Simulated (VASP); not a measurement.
Here is a VASP 6.6.1 calculation.

Contents of INCAR:

```
PREC     = Accurate       # precision mode
ENCUT    = 520            # plane-wave cutoff, eV
EDIFF    = 1E-7           # SCF threshold, eV
ISMEAR   = -1             # smearing method
SIGMA    = 0.1            # smearing width, eV
LREAL    = Auto         
LASPH    = T              # aspherical terms in the spheres
NELM     = 80             # most SCF steps
ALGO     = Normal         # electronic algorithm
ISIF     = 2              # what is computed and relaxed
LWAVE    = F              # write WAVECAR
LCHARG   = T              # write CHGCAR
GGA      = PE             # functional
LELF     = T              # ELF
LVHAR    = T            
NBANDS   = 80             # bands
```

Contents of KPOINTS:

```
Automatic mesh
0
Gamma
  3 3 3
  0 0.5 0.5
```

File POSCAR:

```
Co6BIr
1.0
    6.2710310000     -1.1723490000     -1.1268610000
    0.2190850000      5.9538330000     -0.3853870000
    0.5346240000      0.2935910000      6.2222620000
Ir Co B
2 12 2
Direct
    0.3477810000      0.3672350000      0.4021230000
    0.2547660000      0.8266200000      0.5706420000
    0.1124090000      0.5690300000      0.1220090000
    0.8778380000      0.0041230000      0.9936280000
    0.5216270000      0.0094180000      0.3182080000
    0.8121950000      0.3115360000      0.2500880000
    0.8968950000      0.7927990000      0.3382170000
    0.7423820000      0.5857140000      0.9595870000
    0.2619710000      0.1423790000      0.0398060000
    0.2552790000      0.4550490000      0.7836280000
    0.6836910000      0.2856020000      0.6401370000
    0.4439620000      0.8152170000      0.9556770000
    0.0204410000      0.1510810000      0.5587030000
    0.6730820000      0.8416820000      0.6520800000
    0.5647270000      0.6474930000      0.2495960000
    0.9678450000      0.5303640000      0.5800850000
```

Potentials or basis: VASP PAW PBE potentials, release 64 (Ir, Co, B).

Run with:

```console
$ cat potpaw_PBE.64/Ir/POTCAR potpaw_PBE.64/Co/POTCAR potpaw_PBE.64/B/POTCAR > POTCAR
$ mpirun -np 1 vasp_std > vasp.out
```

Task: What does it give for the pressure?

Result: -29.5 GPa.

Task: Predict the largest force.

Result: 1.456 eV/Å.

Task: What does it give for the band gap on the k mesh?

Result: Zero (filled and empty bands overlap).

Forces in eV/Å, atoms in the order of the input:
```
Ir   1.092  0.168 -0.949
Ir  -0.214 -0.396  0.035
Co   0.583 -0.130  0.173
Co   0.013  0.048 -0.090
Co   0.019 -0.594 -0.262
Co  -0.091  0.543  0.765
Co  -1.028 -0.440  0.197
Co   0.095  0.399  0.589
Co  -0.610  0.245  0.116
Co  -0.405  0.216 -0.270
Co   0.528  0.433 -0.266
Co   0.364 -0.064  0.277
Co  -0.420  0.073  0.235
Co  -0.071 -0.080 -0.091
B   -0.218  0.001 -0.112
B    0.364 -0.423 -0.347
```

Caveat: spin-orbit coupling is left out, which moves the levels of the heavy elements; the run has no spin polarisation. Spin polarisation is off, so any magnetic state and its effect on volume and gap are missing.

Cost: the PBE single point behind this (16 atoms in its input) needed 13 min (wall time) on one MPI rank of Intel Xeon Platinum 8488C (Sapphire Rapids). The host was shared, so the time is rough.
